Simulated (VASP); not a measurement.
## Li2S: single point with PBE

Li2S:

```
Li S
1.0
     0.00069    2.83852    2.87488
     2.82890   -0.03254    2.90811
     2.80663    2.84947   -0.01026
Li S
2 1
Direct
  0.21358 0.27492 0.25779
  0.73452 0.74682 0.79112
  0.02207 0.01216 0.00149
```

```yaml
Program: VASP 6.6.1
Task: single point
Functional: PBE
Potentials_or_basis: VASP PAW PBE potentials, release 64 (Li_sv, S)
Cutoff: 750 eV
k_mesh: 4 × 4 × 4
Occupations: gaussian, width 0.01 eV
Spin: no spin polarisation
Dipole_correction: no
Further_INCAR_settings: ALGO = Normal; EDIFF = 1e-06; NBANDS = 13
```

```
Pressure               : 0.3 GPa
Largest force          : 0.603 eV/Å
Band gap on the k mesh : 3.20 eV, indirect (least direct gap 4.08 eV)
```

Forces in eV/Å, atoms in the order of the input:
```
Li   0.050  0.377  0.209
Li  -0.160 -0.057  0.291
S    0.111 -0.319 -0.500
```

Stress tensor (GPa, compression positive):
```
 1.27  0.11 -0.07
 0.11  0.54  1.07
-0.07  1.07 -0.76
```

Levels at points of the mesh, in eV from the valence-band top:
| k point | band 4 | band 5 | band 6 | band 7 | band 8 | band 9 |
| --- | --- | --- | --- | --- | --- | --- |
| (0.00, 0.00, 0.00) | -0.25 | -0.14 | 0.00 | 4.08 | 6.01 | 6.21 |
| (0.50, 0.00, 0.00) | -2.93 | -0.77 | -0.52 | 5.90 | 6.15 | 6.65 |
| (0.00, 0.50, 0.00) | -2.96 | -0.67 | -0.43 | 5.84 | 6.54 | 6.82 |
| (0.50, 0.50, 0.00) | -2.31 | -1.49 | -1.41 | 3.36 | 6.96 | 10.79 |
| (0.00, 0.00, 0.50) | -2.93 | -0.74 | -0.56 | 5.92 | 6.28 | 6.49 |
| (0.50, 0.00, 0.50) | -2.26 | -1.62 | -1.36 | 3.28 | 6.85 | 10.70 |
| (0.00, 0.50, 0.50) | -2.20 | -1.60 | -1.50 | 3.20 | 6.73 | 10.80 |
| (0.50, 0.50, 0.50) | -2.95 | -0.72 | -0.50 | 5.81 | 6.41 | 6.74 |

Run time: 47 s on 1 thread of Intel Xeon 8259CL, on a shared host, peak memory 0.21 GiB.

Caveat: the k points lie up to 0.48 Å⁻¹ apart. A k mesh can miss the band edges.
